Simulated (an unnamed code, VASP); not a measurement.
# Two plane-wave programs on Si2Ni

File INCAR:

```
SYSTEM = Si2Ni
  PREC = Accurate
  ENCUT = 520
  EDIFF = 1E-6
  ISMEAR = 0
  SIGMA = 0.15
  LREAL = .False.
  LASPH = .True.
  NELM = 60
  ALGO = Normal
  ISIF = 2
  LWAVE = .False.
  LCHARG = .True.
  GGA = PE
  LELF = .True.
  LVHAR = .True.
  NBANDS = 27
```

Contents of KPOINTS:

```
regular mesh
0
Gamma
  12 12 14
  0 0 0
```

Contents of POSCAR:

```
Si2Ni
1.0
    0.0000000000     -2.7234129054     -2.7234129054
   -2.7234129054      0.0000000000     -2.7234129054
    2.7234129054      2.7234129054     -5.4468258107
Si Ni
4 2
Direct
    0.1567992693      0.1567992693      0.6144002436
    0.5932007307      0.5932007307      0.1355997564
    0.3432007307      0.3432007307      0.8855997564
    0.9067992693      0.9067992693      0.3644002436
    0.4811412112      0.4811412112      0.4989481393
    1.0188587888      0.0188587888      0.0010518607
```

Input for the unnamed code:

```yaml
crystal:
  lattice:
    - [0.0, -2.7234129054, -2.7234129054]
    - [-2.7234129054, 0.0, -2.7234129054]
    - [2.7234129054, 2.7234129054, -5.4468258107]
  atoms:
    - { symbol: Si, position: [0.1567992693, 0.1567992693, 0.6144002436] }
    - { symbol: Si, position: [0.5932007307, 0.5932007307, 0.1355997564] }
    - { symbol: Si, position: [0.3432007307, 0.3432007307, 0.8855997564] }
    - { symbol: Si, position: [0.9067992693, 0.9067992693, 0.3644002436] }
    - { symbol: Ni, position: [0.4811412112, 0.4811412112, 0.4989481393] }
    - { symbol: Ni, position: [1.0188587888, 0.0188587888, 0.0010518607] }
basis:
  ecutwfc: 420
kpoints:
  mp_grid: { grid: [12, 12, 14] }
hamiltonian:
  xc: pbe
scf:
  occupations: { method: gaussian, width: 0.15 }
output:
  forces: true
  stress: true
  eigenvalues: true
```

Change from the starting cell: mode 15 (332.4 1/cm) frozen in, largest displacement -0.200 Å.

Alike in both runs: task single point; functional PBE; k mesh 12 × 12 × 14; occupations gaussian, width 0.15 eV; no spin polarisation.

```csv
,VASP,unnamed code
version,VASP 6.6.1,unnamed code
potentials or method,"VASP PAW PBE potentials, release 64 (Si, Ni)","scalar-relativistic, plane waves, PAW"
plane-wave cutoff (eV),520,420
valence electrons in the cell,36,52
```

```tsv
	VASP	unnamed code	unnamed code less VASP
gap on the k mesh at the Fermi level (eV)	none	none	-
pressure (GPa)	8.7	8.6	-0.04
traceless stress, the component that is largest in VASP (GPa)	5.22	5.21	-0.015
rms of the force components (eV/Å)	1.823	1.814	-0.0094
```

Atom by atom the forces differ by 0.010 eV/Å (rms over components). A gap of «none» marks a metal or a gap that the smearing closes. The functional is the same, so the differences come from potentials, cutoffs and numerics. VASP's potentials hold 36 valence electrons a cell and the unnamed code's 52, so a difference there can come from the potentials and not from the codes.

Time and hardware:

- unnamed code: 44 s of wall time on 2 threads of an Intel Xeon at 2.7 GHz, started by `dft run input.yaml --threads 2 --pin off --max-ram 5120MiB --backend cpu --events-out ev --progress --plain --runs-dir out`.

Each time is that of a single run on a shared host, so it is rough. A run may also have computed things that aren't shown. The unnamed code was a development build.
